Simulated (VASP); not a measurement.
# Al16Cu in VASP: single point with PBE+D3(BJ)

Aim: the single point of Al16Cu with PBE+D3(BJ).

All numbers are computed with VASP 6.6.1; they aren't measurements. Logs are shortened: lines on timing, memory, paths and dates and some standing lists are left out, and cuts for length are marked.

**1. The cell of the first run**

The cell holds a slab with vacuum, 17 atoms: a = 5.631 Å, b = 7.964 Å, c = 21.329 Å, α = 90.00°, β = 90.00°, γ = 90.00°.

**2. Single point, PBE+D3(BJ)**

File INCAR:

```
ALGO = Normal ; DIPOL = 0.5 0.5 0.300
EDIFF = 1E-6 ; ENCUT = 520
GGA = PE ; IDIPOL = 3
ISIF = 2 ; ISMEAR = 0
IVDW = 12 ; LASPH = True
LCHARG = False ; LDIPOL = True
LREAL = Auto ; LWAVE = False
NBANDS = 44 ; NELM = 100
PREC = Accurate ; SIGMA = 0.1
```

File KPOINTS:

```
k-points
0
Gamma
  5 4 1
```

File POSCAR:

```
Al16Cu
1.0
    5.6314608543      0.0000000000      0.0000000000
    0.0000000000      7.9640883162      0.0000000000
    0.0000000000      0.0000000000     21.3288851192
Al Cu
16 1
Direct
    0.2500000000      0.2500000000      0.1875391038
    0.2500000000      0.7500000000      0.1875391038
    0.7500000000      0.2500000000      0.1875391038
    0.7500000000      0.7500000000      0.1875391038
    0.0000000000      0.0000000000      0.2535465489
    0.0000000000      0.5000000000      0.2535465489
    0.5000000000      0.0000000000      0.2535465489
    0.5000000000      0.5000000000      0.2535465489
    0.2500000000      0.2500000000      0.3225569796
    0.2500000000      0.7500000000      0.3225569796
    0.7500000000      0.2500000000      0.3225569796
    0.7500000000      0.7500000000      0.3225569796
    0.0000000000      0.0000000000      0.3858094351
    0.0000000000      0.5000000000      0.3858094351
    0.5000000000      0.0000000000      0.3858094351
    0.5000000000      0.5000000000      0.3858094351
    0.0000000000      0.1250000000      0.5030213750
```

Potentials or basis: VASP PAW PBE potentials, release 64 (Al, Cu).

The run is started by

```console
> cat potpaw_PBE.64/Al/POTCAR potpaw_PBE.64/Cu/POTCAR > POTCAR
> mpirun -np 1 vasp_std > vasp.out
```

OUTCAR:

```text
EDIFF = 1E-6
   ENCUT = 520
   GGA = PE
   ISIF = 2
   ISMEAR = 0
   IVDW = 12
   LASPH = True
   LREAL = Auto
   NELM = 100
   PREC = Accurate
 IVDW          = 12

 ion  position               nearest neighbor table
   1  0.250  0.250  0.188-   3 2.82   3 2.82   6 2.82   7 2.82   8 2.82   5 2.82   9 2.88
   2  0.250  0.750  0.188-   4 2.82   4 2.82   6 2.82   7 2.82   8 2.82   5 2.82  10 2.88
   3  0.750  0.250  0.188-   1 2.82   1 2.82   6 2.82   7 2.82   8 2.82   5 2.82  11 2.88
   4  0.750  0.750  0.188-   2 2.82   2 2.82   6 2.82   7 2.82   8 2.82   5 2.82  12 2.88
   5  0.000  0.000  0.254-   7 2.82   7 2.82   3 2.82   4 2.82   1 2.82   2 2.82  13 2.82  11 2.85
                            12 2.85   9 2.85  10 2.85
   6  0.000  0.500  0.254-   8 2.82   8 2.82   3 2.82   4 2.82   1 2.82   2 2.82  14 2.82  11 2.85
                            12 2.85   9 2.85  10 2.85
   7  0.500  0.000  0.254-   5 2.82   5 2.82   3 2.82   4 2.82   1 2.82   2 2.82  15 2.82  11 2.85
                            12 2.85   9 2.85  10 2.85
   8  0.500  0.500  0.254-   6 2.82   6 2.82   3 2.82   4 2.82   1 2.82   2 2.82  16 2.82  11 2.85
                            12 2.85   9 2.85  10 2.85
   9  0.250  0.250  0.323-  13 2.79  14 2.79  15 2.79  16 2.79  11 2.82  11 2.82   7 2.85   8 2.85
                             5 2.85   6 2.85   1 2.88
  10  0.250  0.750  0.323-  13 2.79  14 2.79  15 2.79  16 2.79  12 2.82  12 2.82   7 2.85   8 2.85
                             5 2.85   6 2.85   2 2.88
  11  0.750  0.250  0.323-  13 2.79  14 2.79  15 2.79  16 2.79   9 2.82   9 2.82   7 2.85   8 2.85
                             5 2.85   6 2.85   3 2.88
  12  0.750  0.750  0.323-  13 2.79  14 2.79  15 2.79  16 2.79  10 2.82  10 2.82   7 2.85   8 2.85
                             5 2.85   6 2.85   4 2.88
  13  0.000  0.000  0.386-  17 2.69  10 2.79  11 2.79  12 2.79   9 2.79  15 2.82  15 2.82   5 2.82

  14  0.000  0.500  0.386-   9 2.79  10 2.79  11 2.79  12 2.79  16 2.82  16 2.82   6 2.82
  15  0.500  0.000  0.386-   9 2.79  10 2.79  11 2.79  12 2.79  13 2.82  13 2.82   7 2.82
  16  0.500  0.500  0.386-   9 2.79  10 2.79  11 2.79  12 2.79  14 2.82  14 2.82   8 2.82
  17  0.000  0.125  0.503-  13 2.69

  LATTYP: Found a simple orthorhombic cell.
 ALAT       =     5.6314608543
 B/A-ratio  =     1.4142135624
 C/A-ratio  =     3.7874515461

  Lattice vectors:

 A1 = (   5.6314608543,   0.0000000000,   0.0000000000)
 A2 = (   0.0000000000,   7.9640883162,   0.0000000000)
 A3 = (   0.0000000000,   0.0000000000,  21.3288851192)

Analysis of symmetry for initial positions (statically):
=====================================================================
 Subroutine PRICEL returns:
 Original cell was already a primitive cell.

 Routine SETGRP: Setting up the symmetry group for a
 simple orthorhombic supercell.

 Subroutine GETGRP returns: Found  2 space group operations
 (whereof  2 operations were pure point group operations)
 out of a pool of  8 trial point group operations.

The static configuration has the point symmetry C_1h.

Analysis of symmetry for dynamics (positions and initial velocities):
=====================================================================
 Subroutine PRICEL returns:
 Original cell was already a primitive cell.

 Routine SETGRP: Setting up the symmetry group for a
 simple orthorhombic supercell.

 Subroutine GETGRP returns: Found  2 space group operations
 (whereof  2 operations were pure point group operations)
 out of a pool of  8 trial point group operations.

The dynamic configuration has the point symmetry C_1h.

 Subroutine INISYM returns: Found  2 space group operations
 (whereof  2 operations are pure point group operations),
 and found     1 'primitive' translations

----------------------------------------------------------------------------------------

                                     Primitive cell

  volume of cell :     956.5888

  direct lattice vectors                    reciprocal lattice vectors
     5.631460854  0.000000000  0.000000000     0.177573817  0.000000000  0.000000000
     0.000000000  7.964088316  0.000000000     0.000000000  0.125563650  0.000000000
     0.000000000  0.000000000 21.328885119     0.000000000  0.000000000  0.046884776

  length of vectors
     5.631460854  7.964088316 21.328885119     0.177573817  0.125563650  0.046884776

  position of ions in fractional coordinates (direct lattice)
     0.250000000  0.250000000  0.187539104
     0.250000000  0.750000000  0.187539104
     0.750000000  0.250000000  0.187539104
     0.750000000  0.750000000  0.187539104
     0.000000000  0.000000000  0.253546549
     0.000000000  0.500000000  0.253546549
[... 9 lines left out ...]
     0.500000000  0.500000000  0.385809435
     0.000000000  0.125000000  0.503021375

  ion indices of the primitive-cell ions
   primitive index   ion index
                 1           1
                 2           2
                 3           3
                 4           4
                 5           5
                 6           6
[... 9 lines left out ...]
                16          16
                17          17

----------------------------------------------------------------------------------------

 KPOINTS: k-points

Automatic generation of k-mesh.
 Grid dimensions read from file:
 generate k-points for:    5    4    1

 Generating k-lattice:

  Cartesian coordinates                     Fractional coordinates (reciprocal lattice)
     0.035514763  0.000000000  0.000000000     0.200000000  0.000000000  0.000000000
     0.000000000  0.031390913  0.000000000     0.000000000  0.250000000  0.000000000
     0.000000000  0.000000000  0.046884776     0.000000000  0.000000000  1.000000000

  Length of vectors
     0.035514763  0.031390913  0.046884776

  Shift w.r.t. Gamma in fractional coordinates (k-lattice)
     0.000000000  0.000000000  0.000000000

 Subroutine IBZKPT returns following result:
 ===========================================

 Found      9 irreducible k-points:

 Following reciprocal coordinates:
            Coordinates               Weight
  0.000000  0.000000  0.000000      1.000000
  0.200000  0.000000  0.000000      2.000000
  0.400000  0.000000  0.000000      2.000000
  0.000000  0.250000  0.000000      2.000000
  0.200000  0.250000  0.000000      4.000000
  0.400000  0.250000  0.000000      4.000000
  0.000000  0.500000  0.000000      1.000000
  0.200000  0.500000  0.000000      2.000000
  0.400000  0.500000  0.000000      2.000000
   k-points           NKPTS =      9   k-points in BZ     NKDIM =      9   number of bands    NBANDS=     44
   number of dos      NEDOS =    301   number of ions     NIONS =     17
   total plane-waves  NPLWV = 403200
   dimension x,y,z NGX =    42 NGY =   60 NGZ =  160
   dimension x,y,z NGXF=    84 NGYF=  120 NGZF=  320
   ions per type =              16   1
   NGX,Y,Z   is equivalent  to a cutoff of  12.40, 12.52, 12.47 a.u.
   NGXF,Y,Z  is equivalent  to a cutoff of  24.80, 25.05, 24.94 a.u.
 SYSTEM =  unknown system
   PREC   = accura    normal or accurate (medium, high low for compatibility)
   ISTART =      0    job   : 0-new  1-cont  2-samecut
   ICHARG =      2    charge: 1-file 2-atom 10-const
   ISPIN  =      1    spin polarized calculation?
   LNONCOLLINEAR =      F non collinear calculations
   LSORBIT =      F    spin-orbit coupling
   LASPH  =      T    aspherical Exc in radial PAW
   ENCUT  =  520.0 eV  38.22 Ry    6.18 a.u.  10.47 14.81 39.66*2*pi/ulx,y,z
   NELM   =    100;   NELMIN=  2; NELMDL= -5     # of ELM steps
   EDIFF  = 0.1E-05   stopping-criterion for ELM
   LREAL  =      T    real-space projection
   EDIFFG = 0.1E-04   stopping-criterion for IOM
   NSW    =      0    number of steps for IOM
   IBRION =     -1    ionic relax: 0-MD 1-quasi-New 2-CG
   NFREE  =      0    steps in history (QN), initial steepest desc. (CG)
   ISIF   =      2    stress and relaxation
   ISYM   =      2    0-nonsym 1-usesym 2-fastsym
   POTIM  = 0.5000    time-step for ionic-motion
   TEBEG  =    0.0;   TEEND  =   0.0 temperature during run
   PSTRESS=    0.0 pullay stress
   NELECT =      59.0000    total number of electrons
   NUPDOWN=      -1.0000    fix difference up-down
   EMIN   =  10.00;   EMAX   =-10.00  energy-range for DOS
   EFERMI =   0.00;   METHOD = LEGACY
   ISMEAR =     0;   SIGMA  =   0.10  broadening in eV -4-tet -1-fermi 0-gaus
   EFERMI_NEDOS =   21; number of points for ismear=-14 and -15
   IALGO  =     38    algorithm
   IMIX   =      4    mixing-type and parameters
     AMIX     =   0.40;   BMIX     =  1.00
     AMIX_MAG =   1.60;   BMIX_MAG =  1.00
  volume/ion in A,a.u.               =      56.27       379.73
  Fermi-wavevector in a.u.,A,eV,Ry     =   0.646820  1.222313  5.692360  0.418377
  Thomas-Fermi vector in A             =   1.714927
   LORBIT       =      0    0 simple, 1 ext, 2 COOP (PROOUT), +10 PAW based schemes
   GGA     = PE    functional components
   LHFCALC =     F    Hartree Fock is set to
   AEXX    =    0.0000 exact exchange contribution
   IVDW    =    12    specifies the selected vdW correction
   LEPSILON=     F    determine dielectric tensor
   LRPA    =     F    only Hartree local field effects (RPA)
 non-spin polarized calculation
 Gauss-broadening in eV      SIGMA  =   0.10
  energy-cutoff  :      520.00
  volume of cell :      956.59
 maximum number of plane-waves:     25803
 NGX is ok and might be reduce to    42

 dipolmoment           0.000000      0.000000      0.000745 electrons x Angstroem

 number of electron      59.0000021 magnetization

 dipolmoment           0.000000      0.000000     -0.005765 electrons x Angstroem

 Free energy of the ion-electron system (eV)
  ---------------------------------------------------
  ext. energy  EPLUGINS =         0.00000000
  ---------------------------------------------------
  free energy    TOTEN  =       -56.53369640 eV

  energy without entropy =      -56.48347500  energy(sigma->0) =      -56.50858570

 E-fermi :  -0.5267     XC(G=0):  -4.0573

 val. band max:       -0.5368251721   @ k =   0.0000   0.2500   0.0000
 cond. band min:      -0.5191208491   @ k =   0.4000   0.5000   0.0000
 fundamental gap:      0.0177043230
 Fermi energy:        -0.5267242154

 k-point     1 :       0.0000    0.0000    0.0000
  band No.  band energies     occupation
      1     -10.9838      2.00000
      2      -8.7310      2.00000
      3      -8.6770      2.00000
      4      -8.5424      2.00000
      5      -6.4438      2.00000
      6      -6.4083      2.00000
[... 33 lines left out ...]
     40       1.5045      0.00000
     41       1.6010      0.00000

 k-point     2 :       0.2000    0.0000    0.0000
  band No.  band energies     occupation
      1     -10.7980      2.00000
      2      -8.5486      2.00000
      3      -8.4943      2.00000
      4      -8.3587      2.00000
      5      -8.0426      2.00000
      6      -6.1216      2.00000
[... 33 lines left out ...]
     40       1.4487      0.00000
     41       1.9093      0.00000

 k-point     3 :       0.4000    0.0000    0.0000
  band No.  band energies     occupation
      1     -10.2423      2.00000
      2      -9.3208      2.00000
      3      -8.0022      2.00000
      4      -7.9478      2.00000
      5      -7.8088      2.00000
      6      -7.0960      2.00000
[... 214 lines left out ...]
      1     -10.2245      2.00000
      2     -10.2200      2.00000
      3      -7.8224      2.00000
      4      -7.8102      2.00000
      5      -7.4814      2.00000
      6      -7.4761      2.00000
[... 33 lines left out ...]
     40       1.6391      0.00000
     41       1.6626      0.00000

 k-point     9 :       0.4000    0.5000    0.0000
  band No.  band energies     occupation
      1      -9.6710      2.00000
      2      -9.6668      2.00000
      3      -8.7537      2.00000
      4      -8.7486      2.00000
      5      -7.2748      2.00000
      6      -7.2622      2.00000
[... 33 lines left out ...]
     40       1.9641      0.00000
     41       2.0748      0.00000
 [bands above 41 left out]

------------------------ aborting loop because EDIFF is reached ----------------------------------------

 vacuum level on the upper side and lower side of the slab       (xc-potential included)        -0.185        -0.135

 Edisp (eV)   -3.57160

 E8    (eV) :    -1.6732

  FORCE on cell =-STRESS in cart. coord.  units (eV):
  Direction    XX          YY          ZZ          XY          YZ          ZX
  --------------------------------------------------------------------------------------
  -------------------------------------------------------------------------------------
  Total     -10.61666    -3.98979    -4.44718     0.00000    -0.58306     0.00000
  in kB     -17.78169    -6.68244    -7.44852     0.00000    -0.97657     0.00000
  external pressure =      -10.64 kB  Pullay stress =        0.00 kB

 VOLUME and BASIS-vectors are now :
 -----------------------------------------------------------------------------
  energy-cutoff  :      520.00
  volume of cell :      956.59
      direct lattice vectors                 reciprocal lattice vectors
     5.631460854  0.000000000  0.000000000     0.177573817  0.000000000  0.000000000
     0.000000000  7.964088316  0.000000000     0.000000000  0.125563650  0.000000000
     0.000000000  0.000000000 21.328885119     0.000000000  0.000000000  0.046884776

 POSITION                                       TOTAL-FORCE (eV/Angst)
 -----------------------------------------------------------------------------------
      1.40787      1.99102      4.00000        -0.033006     -0.005467      0.184127
      1.40787      5.97307      4.00000         0.056587     -0.015595      0.158910
      4.22360      1.99102      4.00000         0.033006     -0.005467      0.184127
      4.22360      5.97307      4.00000        -0.056587     -0.015595      0.158910
      0.00000      0.00000      5.40787         0.000000      0.027883     -0.163143
      0.00000      3.98204      5.40787         0.000000     -0.011657     -0.102546
[... 9 lines left out ...]
      2.81573      3.98204      8.22889         0.000000     -0.000101     -0.017986
      0.00000      0.99551     10.72889         0.000000     -0.250725     -1.237557
 -----------------------------------------------------------------------------------
    total drift:                               -0.000000      0.000118      0.000249

  FREE ENERGIE OF THE ION-ELECTRON SYSTEM (eV)
  ---------------------------------------------------
  free  energy   TOTEN  =       -60.1052946499 eV

  energy  without entropy=      -60.0550732542  energy(sigma->0) =      -60.08018395

 vacuum level on the upper side and lower side of the slab         3.348         3.404
```

Run time: 24 min. Hardware: 1 thread of Intel Xeon Platinum 8488C (Sapphire Rapids), shared host; peak memory 0.88 GiB.

Results:

* Free energy: -60.1053 eV
* Largest force: 1.263 eV/Å
* Band gap on the k mesh: zero (an odd number of electrons rules out a gap without spin polarisation)
* Dispersion energy per atom: -0.210 eV

Forces in eV/Å, atoms in the order of the input:
```
Al  -0.033 -0.005  0.184
Al   0.057 -0.016  0.159
Al   0.033 -0.005  0.184
Al  -0.057 -0.016  0.159
Al   0.000  0.028 -0.163
Al   0.000 -0.012 -0.103
Al   0.000 -0.026 -0.107
Al   0.000  0.030 -0.087
Al   0.051 -0.022 -0.085
Al   0.065  0.051 -0.010
Al  -0.051 -0.022 -0.085
Al  -0.065  0.051 -0.010
Al   0.000  0.363  1.025
Al   0.000 -0.143  0.159
Al   0.000 -0.005  0.033
Al   0.000  0.000 -0.018
Cu   0.000 -0.251 -1.238
```
